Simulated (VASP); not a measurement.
# PdPt (R-3m) in VASP: single point with LDA

Aim: the single point of PdPt with LDA.

All numbers are computed with VASP 6.6.1; they aren't measurements. Logs are shortened: lines on timing, memory, paths and dates and some standing lists are left out, and cuts for length are marked.

**1. The cell of the first run**

It takes space group R-3m (No. 166, trigonal). Conventional cell: a = 2.767 Å, b = 2.767 Å, c = 13.681 Å, α = 90.00°, β = 90.00°, γ = 120.00°. Pd (site symmetry -3m) has 6 Pd at 2.77 Å and 6 Pt at 2.78 Å within 3.6 Å. Within 3.6 Å of Pt (site symmetry -3m) lie 6 Pt at 2.77 Å and 6 Pd at 2.78 Å.

**2. Single point, LDA**

INCAR

```
SYSTEM = PdPt
  ALGO = Normal
  EDIFF = 1E-6
  ENCUT = 520
  ISIF = 2
  ISMEAR = -1
  LASPH = .True.
  LCHARG = .False.
  LREAL = .False.
  LWAVE = .False.
  NBANDS = 39
  NELM = 80
  PREC = Accurate
  SIGMA = 0.1
```

KPOINTS

```
k-points
0
Gamma
  7 7 3
  0 0 0
```

POSCAR

```
PdPt
1.0
    1.3834010000      0.7987070000      4.5603670000
   -1.3834010000      0.7987070000      4.5603670000
    0.0000000000     -4.7922420000     13.6811010000
Pd Pt
3 3
Direct
    0.0000000000      0.0000000000      0.0000000000
    0.0000000000      0.0000000000      0.3333333333
    0.0000000000      0.0000000000      0.6666666667
    0.5000000000      0.5000000000      0.1666666667
    0.5000000000      0.5000000000      0.5000000000
    0.5000000000      0.5000000000      0.8333333333
```

Potentials or basis: VASP PAW LDA potentials, release 64 (Pd, Pt).

Command:

```bash
$ cat potpaw_LDA.64/Pd/POTCAR potpaw_LDA.64/Pt/POTCAR > POTCAR
$ mpirun -np 1 vasp_std > vasp.out
```

OUTCAR:

```text
SYSTEM = PdPt
   EDIFF = 1E-6
   ENCUT = 520
   ISIF = 2
   ISMEAR = -1
   LASPH = .True.
   LREAL = .False.
   NELM = 80
   PREC = Accurate

 ion  position               nearest neighbor table
   1  0.000  0.000  0.000-   3 2.77   3 2.77   2 2.77   2 2.77   6 2.78   4 2.78   4 2.78   6 2.78
                             6 2.78   4 2.78
   2  0.000  0.000  0.333-   1 2.77   1 2.77   3 2.77   3 2.77   4 2.78   4 2.78   5 2.78   5 2.78
                             5 2.78   4 2.78
   3  0.000  0.000  0.667-   1 2.77   1 2.77   2 2.77   2 2.77   6 2.78   6 2.78   5 2.78   5 2.78
                             5 2.78   6 2.78
   4  0.500  0.500  0.167-   5 2.77   5 2.77   6 2.77   6 2.77   2 2.78   2 2.78   1 2.78   1 2.78
                             1 2.78   2 2.78
   5  0.500  0.500  0.500-   4 2.77   4 2.77   6 2.77   6 2.77   2 2.78   2 2.78   3 2.78   3 2.78
                             2 2.78   3 2.78
   6  0.500  0.500  0.833-   5 2.77   5 2.77   4 2.77   4 2.77   3 2.78   3 2.78   1 2.78   1 2.78
                             1 2.78   3 2.78

  LATTYP: Found a base centered monoclinic cell.
 ALAT       =     9.2595637147
 B/A-ratio  =     0.2988047909
 C/A-ratio  =     0.8477869201
 COS(beta)  =    -0.4317989774

  Lattice vectors:

 A1 = (  -1.3834010000,  -0.7987070000,  -4.5603670000)
 A2 = (   1.3834010000,  -0.7987070000,  -4.5603670000)
 A3 = (   0.0000000000,  -6.3896560000,   4.5603670000)

Analysis of symmetry for initial positions (statically):
=====================================================================
 Subroutine PRICEL returns following result:

  LATTYP: Found a trigonal (rhomboedric) cell.
 ALAT       =     4.8320470169
 COS(alpha) =     0.8360679349

  Lattice vectors:

 A1 = (   1.3834010000,   0.7987070000,   4.5603670000)
 A2 = (  -1.3834010000,   0.7987070000,   4.5603670000)
 A3 = (   0.0000000000,  -1.5974139998,   4.5603669995)

   3 primitive cells build up your supercell.

 Routine SETGRP: Setting up the symmetry group for a
 base centered monoclinic supercell.

 Subroutine GETGRP returns: Found  4 space group operations
 (whereof  4 operations were pure point group operations)
 out of a pool of  4 trial point group operations.

The static configuration has the point symmetry C_2h.

Analysis of symmetry for dynamics (positions and initial velocities):
=====================================================================
 Subroutine PRICEL returns following result:

  LATTYP: Found a trigonal (rhomboedric) cell.
 ALAT       =     4.8320470169
 COS(alpha) =     0.8360679349

  Lattice vectors:

 A1 = (   1.3834010000,   0.7987070000,   4.5603670000)
 A2 = (  -1.3834010000,   0.7987070000,   4.5603670000)
 A3 = (   0.0000000000,  -1.5974139998,   4.5603669995)

   3 primitive cells build up your supercell.

 Routine SETGRP: Setting up the symmetry group for a
 base centered monoclinic supercell.

 Subroutine GETGRP returns: Found  4 space group operations
 (whereof  4 operations were pure point group operations)
 out of a pool of  4 trial point group operations.

The dynamic configuration has the point symmetry C_2h.

 Subroutine INISYM returns: Found  4 space group operations
 (whereof  4 operations are pure point group operations),
 and found     3 'primitive' translations

----------------------------------------------------------------------------------------

                                     Primitive cell

  volume of cell :      30.2334

  direct lattice vectors                    reciprocal lattice vectors
     1.383401000  0.798707000  4.560367000     0.361428104  0.208670597  0.073093532
    -1.383401000  0.798707000  4.560367000    -0.361428104  0.208670597  0.073093532
     0.000000000 -1.597414000  4.560367000     0.000000000 -0.417341194  0.073093532

  length of vectors
     4.832047017  4.832047017  4.832047046     0.423693706  0.423693706  0.423693683

  position of ions in fractional coordinates (direct lattice)
     0.000000000  0.000000000  0.000000000
     0.500000000  0.500000000  0.500000000

  ion indices of the primitive-cell ions
   primitive index   ion index
                 1           1
                 2           4

----------------------------------------------------------------------------------------

 KPOINTS: k-points

Automatic generation of k-mesh.
 Grid dimensions read from file:
 generate k-points for:    7    7    3

 Generating k-lattice:

  Cartesian coordinates                     Fractional coordinates (reciprocal lattice)
     0.051632586  0.029810085  0.010441933     0.142857143  0.000000000  0.000000000
    -0.051632586  0.029810085  0.010441933     0.000000000  0.142857143  0.000000000
     0.000000000 -0.046371244  0.008121504    -0.000000000 -0.000000000  0.333333333

  Length of vectors
     0.060527672  0.060527672  0.047077076

  Shift w.r.t. Gamma in fractional coordinates (k-lattice)
     0.000000000  0.000000000  0.000000000

 Subroutine IBZKPT returns following result:
 ===========================================

 Found     44 irreducible k-points:

 Following reciprocal coordinates:
            Coordinates               Weight
  0.000000  0.000000  0.000000      1.000000
  0.142857  0.000000 -0.000000      4.000000
  0.285714  0.000000  0.000000      4.000000
  0.428571  0.000000  0.000000      4.000000
  0.142857  0.142857 -0.000000      2.000000
  0.285714  0.142857  0.000000      4.000000
[... 16 lines left out ...]
 -0.142857  0.000000  0.333333      4.000000
  0.142857  0.142857  0.333333      2.000000
 [... further k-points ...]
   k-points           NKPTS =     44   k-points in BZ     NKDIM =     44   number of bands    NBANDS=     39
   number of dos      NEDOS =    301   number of ions     NIONS =      6
   total plane-waves  NPLWV = 139968
   dimension x,y,z NGX =    36 NGY =   36 NGZ =  108
   dimension x,y,z NGXF=    72 NGYF=   72 NGZF=  216
   ions per type =               3   3
   NGX,Y,Z   is equivalent  to a cutoff of  12.39, 12.39, 12.39 a.u.
   NGXF,Y,Z  is equivalent  to a cutoff of  24.77, 24.77, 24.77 a.u.
 SYSTEM =  PdPt
   PREC   = accura    normal or accurate (medium, high low for compatibility)
   ISTART =      0    job   : 0-new  1-cont  2-samecut
   ICHARG =      2    charge: 1-file 2-atom 10-const
   ISPIN  =      1    spin polarized calculation?
   LNONCOLLINEAR =      F non collinear calculations
   LSORBIT =      F    spin-orbit coupling
   LASPH  =      T    aspherical Exc in radial PAW
   ENCUT  =  520.0 eV  38.22 Ry    6.18 a.u.   8.98  8.98 26.95*2*pi/ulx,y,z
   NELM   =     80;   NELMIN=  2; NELMDL= -5     # of ELM steps
   EDIFF  = 0.1E-05   stopping-criterion for ELM
   LREAL  =      F    real-space projection
   EDIFFG = 0.1E-04   stopping-criterion for IOM
   NSW    =      0    number of steps for IOM
   IBRION =     -1    ionic relax: 0-MD 1-quasi-New 2-CG
   NFREE  =      0    steps in history (QN), initial steepest desc. (CG)
   ISIF   =      2    stress and relaxation
   ISYM   =      2    0-nonsym 1-usesym 2-fastsym
   POTIM  = 0.5000    time-step for ionic-motion
   TEBEG  =    0.0;   TEEND  =   0.0 temperature during run
   PSTRESS=    0.0 pullay stress
   NELECT =      60.0000    total number of electrons
   NUPDOWN=      -1.0000    fix difference up-down
   EMIN   =  10.00;   EMAX   =-10.00  energy-range for DOS
   EFERMI =   0.00;   METHOD = LEGACY
   ISMEAR =    -1;   SIGMA  =   0.10  broadening in eV -4-tet -1-fermi 0-gaus
   EFERMI_NEDOS =   21; number of points for ismear=-14 and -15
   IALGO  =     38    algorithm
   IMIX   =      4    mixing-type and parameters
     AMIX     =   0.40;   BMIX     =  1.00
     AMIX_MAG =   1.60;   BMIX_MAG =  1.00
  volume/ion in A,a.u.               =      15.12       102.01
  Fermi-wavevector in a.u.,A,eV,Ry     =   1.426448  2.695596 27.684509  2.034754
  Thomas-Fermi vector in A             =   2.546724
   LORBIT       =      0    0 simple, 1 ext, 2 COOP (PROOUT), +10 PAW based schemes
   GGA     = CA    functional components
   LHFCALC =     F    Hartree Fock is set to
   AEXX    =    0.0000 exact exchange contribution
   IVDW    =     0    specifies the selected vdW correction
   LEPSILON=     F    determine dielectric tensor
   LRPA    =     F    only Hartree local field effects (RPA)
 non-spin polarized calculation
  energy-cutoff  :      520.00
  volume of cell :       90.70
 maximum number of plane-waves:      2462
   NGX = 17   NGY = 17   NGZ = 53

 number of electron      59.9999997 magnetization

 Free energy of the ion-electron system (eV)
  ---------------------------------------------------
  ext. energy  EPLUGINS =         0.00000000
  ---------------------------------------------------
  free energy    TOTEN  =       -42.28975141 eV

  energy without entropy =      -41.94014945  energy(sigma->0) =      -42.11495043

 E-fermi :  10.1290     XC(G=0): -13.5271

 val. band max:       10.1283885744   @ k =  -0.2857   0.1429   0.3333
 cond. band min:      10.1352324966   @ k =  -0.2857   0.1429   0.3333
 fundamental gap:      0.0068439222
 Fermi energy:        10.1290236950

 k-point     1 :       0.0000    0.0000    0.0000
  band No.  band energies     occupation
      1       1.2065      2.00000
      2       3.9264      2.00000
      3       3.9264      2.00000
      4       4.0420      2.00000
      5       5.2704      2.00000
      6       5.2704      2.00000
[... 31 lines left out ...]
     38      18.8316      0.00000
     39      18.8316      0.00000

 k-point     2 :       0.1429    0.0000   -0.0000
  band No.  band energies     occupation
      1       1.9303      2.00000
      2       3.8390      2.00000
      3       4.5581      2.00000
      4       4.5791      2.00000
      5       5.3067      2.00000
      6       5.5182      2.00000
[... 31 lines left out ...]
     38      17.6149      0.00000
     39      19.1158      0.00000

 k-point     3 :       0.2857    0.0000    0.0000
  band No.  band energies     occupation
      1       3.5691      2.00000
      2       3.6076      2.00000
      3       4.7667      2.00000
      4       5.1983      2.00000
      5       5.2202      2.00000
      6       5.3327      2.00000
[... 31 lines left out ...]
     38      18.2711      0.00000
     39      19.2688      0.00000

 k-point     4 :       0.4286    0.0000    0.0000
  band No.  band energies     occupation
      1       3.8698      2.00000
      2       4.0807      2.00000
      3       4.5184      2.00000
      4       4.7236      2.00000
      5       4.8459      2.00000
      6       4.8773      2.00000
[... 31 lines left out ...]
     38      16.7449      0.00000
     39      18.2953      0.00000
[... 754 lines left out ...]
     38      18.2427      0.00000
     39      18.4629      0.00000

 k-point    23 :      -0.1429    0.0000    0.3333
  band No.  band energies     occupation
      1       2.5578      2.00000
      2       2.7862      2.00000
      3       4.6133      2.00000
      4       4.8898      2.00000
      5       5.1129      2.00000
      6       5.3610      2.00000
[... 31 lines left out ...]
     38      17.5055      0.00000
     39      17.8930      0.00000

 k-point    24 :       0.1429    0.1429    0.3333
  band No.  band energies     occupation
      1       1.3769      2.00000
      2       3.8161      2.00000
      3       3.9080      2.00000
      4       4.1098      2.00000
      5       4.9139      2.00000
      6       5.1664      2.00000
[... 31 lines left out ...]
     38      17.4514      0.00000
     39      20.1646      0.00000

 [... further k-points ...]

------------------------ aborting loop because EDIFF is reached ----------------------------------------

  FORCE on cell =-STRESS in cart. coord.  units (eV):
  Direction    XX          YY          ZZ          XY          YZ          ZX
  --------------------------------------------------------------------------------------
  -------------------------------------------------------------------------------------
  Total       -6.1064201     -5.4768549     -5.9977195      0.0000000     -0.0640103      0.0000000
  in kB     -107.8671960    -96.7462053   -105.9470471      0.0000000     -1.1307141      0.0000000
  external PRESSURE =    -103.5201495 kB  Pullay stress =       0.0000000 kB

 VOLUME and BASIS-vectors are now :
 -----------------------------------------------------------------------------
  energy-cutoff  :      520.00
  volume of cell :       90.70
      direct lattice vectors                 reciprocal lattice vectors
     1.383401000  0.798707000  4.560367000     0.361428104  0.208670597  0.073093532
    -1.383401000  0.798707000  4.560367000    -0.361428104  0.208670597  0.073093532
     0.000000000 -4.792242000 13.681101000     0.000000000 -0.139113731  0.024364511

 POSITION                                       TOTAL-FORCE (eV/Angst)
 -----------------------------------------------------------------------------------
      0.00000      0.00000      0.00000         0.000000      0.000000     -0.000000
      0.00000     -1.59741      4.56037         0.000000     -0.000000      0.000000
      0.00000     -3.19483      9.12073        -0.000000     -0.000000     -0.000000
      0.00000     -0.00000      6.84055         0.000000     -0.000000      0.000000
      0.00000     -1.59741     11.40092         0.000000     -0.000000      0.000000
      0.00000     -3.19483     15.96128         0.000000     -0.000000     -0.000000
 -----------------------------------------------------------------------------------
    total drift:                                0.000000      0.000000      0.000000

  FREE ENERGIE OF THE ION-ELECTRON SYSTEM (eV)
  ---------------------------------------------------
  free  energy   TOTEN  =       -42.2897514051 eV

  energy  without entropy=      -41.9401494478  energy(sigma->0) =      -42.11495043
```

Run time: 2.6 min. Hardware: 1 thread of Intel Xeon 6975P-C (Granite Rapids), shared host; peak memory 0.36 GiB.

What came out:

| Item | Value |
| --- | --- |
| Free energy | -42.2898 eV |
| Pressure | -10.4 GPa |
| Band gap on the k mesh | zero (bands 30 and 31 overlap by 0.95 eV) |

Stress tensor (GPa, compression positive):
```
-10.79   0.00   0.00
  0.00  -9.67  -0.11
  0.00  -0.11 -10.59
```

Caveat: the k points lie up to 0.36 Å⁻¹ apart, too coarse for converged energies and pressures of a metal; spin-orbit coupling is left out, which moves the levels of the heavy elements.
